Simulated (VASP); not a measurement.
Write the native input for VASP 6.6.1 that does the following.

```
Task                   : single point
Functional             : r2SCAN
Potentials or basis    : VASP PAW PBE potentials, release 64 (Ru_pv)
Cutoff                 : 520 eV
k mesh                 : 6 × 6 × 6
Occupations            : fermi-dirac, width 0.1 eV
Spin                   : no spin polarisation
Dipole correction      : no
Further INCAR settings : ALGO = Normal; EDIFF = 1e-06; NBANDS = 66
```

The system is Ru.

```
CELL_PARAMETERS angstrom
4.81208 0.00000 0.00000
0.00000 4.81208 0.00000
0.00000 0.00000 4.81208
ATOMIC_POSITIONS crystal
Ru 0.00000 0.00000 0.00000
Ru 0.50000 0.50000 0.50000
Ru 0.25000 0.00000 0.50000
Ru 0.75000 0.00000 0.50000
Ru 0.50000 0.25000 0.00000
Ru 0.50000 0.75000 0.00000
Ru 0.00000 0.50000 0.25000
Ru 0.00000 0.50000 0.75000
```

The input as run:

POSCAR

```
Ru
1.0
    4.8120807524      0.0000000000      0.0000000000
    0.0000000000      4.8120807524      0.0000000000
    0.0000000000      0.0000000000      4.8120807524
Ru
8
Direct
    1.0000000000      1.0000000000      1.0000000000
    0.5000000000      0.5000000000      0.5000000000
    0.2500000000      0.0000000000      0.5000000000
    0.7500000000      1.0000000000      0.5000000000
    0.5000000000      0.2500000000      1.0000000000
    0.5000000000      0.7500000000      0.0000000000
    0.0000000000      0.5000000000      0.2500000000
    0.0000000000      0.5000000000      0.7500000000
```

INCAR.step1

```
SYSTEM = Ru
  ALGO = Normal
  EDIFF = 1E-4
  ENCUT = 520
  GGA = PE
  ISMEAR = -1
  LASPH = .True.
  LCHARG = .False.
  LREAL = .False.
  LWAVE = .True.
  NBANDS = 66
  NELM = 80
  PREC = Accurate
  SIGMA = 0.1
```

INCAR.step2

```
SYSTEM = Ru
  ALGO = Normal
  EDIFF = 1E-6
  ENCUT = 520
  ISIF = 2
  ISMEAR = -1
  ISTART = 1
  LASPH = .True.
  LCHARG = .False.
  LMIXTAU = .True.
  LREAL = .False.
  LWAVE = .False.
  METAGGA = R2SCAN
  NBANDS = 66
  NELM = 80
  PREC = Accurate
  SIGMA = 0.1
```

KPOINTS

```
k-points
0
Gamma
  6 6 6
  0 0 0
```

Potentials or basis: VASP PAW PBE potentials, release 64 (Ru_pv).

The run is started by

```bash
$ cat potpaw_PBE.64/Ru_pv/POTCAR > POTCAR
$ cp INCAR.step1 INCAR
$ mpirun -np 1 vasp_std > vasp.out
$ cp INCAR.step2 INCAR
$ mpirun -np 1 vasp_std > vasp.out
```

Results of the run:

```
Pressure               : 1.4 GPa
Band gap on the k mesh : zero (bands 56 and 57 overlap by 0.89 eV)
```

Caveat: the PAW data sets were made with another functional, which shifts forces and pressure a little.

It took 6 min on 1 thread of Intel(R) Xeon(R) Platinum 8488C (Sapphire Rapids), with other jobs on the host, peak memory 0.26 GiB.
